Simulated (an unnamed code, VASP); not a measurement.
Ir in VASP and in the unnamed code

```
Ir
1.0
     2.55149    0.00000    0.00000
     0.00000    2.55149    0.00000
     0.00000    0.00000    2.55149
Ir
1
Direct
  0.00000 0.00000 0.00000
```

Alike in both runs: functional r2SCAN; k mesh 22 × 22 × 22; occupations gaussian, width 0.1 eV; no spin polarisation.

The unnamed code relaxed the structure, and its values are those at the end. VASP's run is a single point on that final structure, the one shown.

|  | VASP | unnamed code |
| --- | --- | --- |
| version | VASP 6.6.1 | unnamed code |
| potentials or method | VASP PAW PBE potentials, release 64 (Ir_sv_GW) | scalar-relativistic, plane waves, PAW |
| plane-wave cutoff (eV) | 620 | 500 |
| valence electrons in the cell | 17 | 17 |

|  | VASP | unnamed code | unnamed code less VASP |
| --- | --- | --- | --- |
| gap on the k mesh at the Fermi level (eV) | none | none | - |
| pressure (GPa) | -0.8 | 0.0 | +0.76 |

VASP's potentials were made for PBE, not for r2SCAN. A gap of «none» marks a metal or a gap that the smearing closes. With one functional, cell and mesh, what is left measures potentials, basis and numerics.

Neither program's run includes spin-orbit coupling.
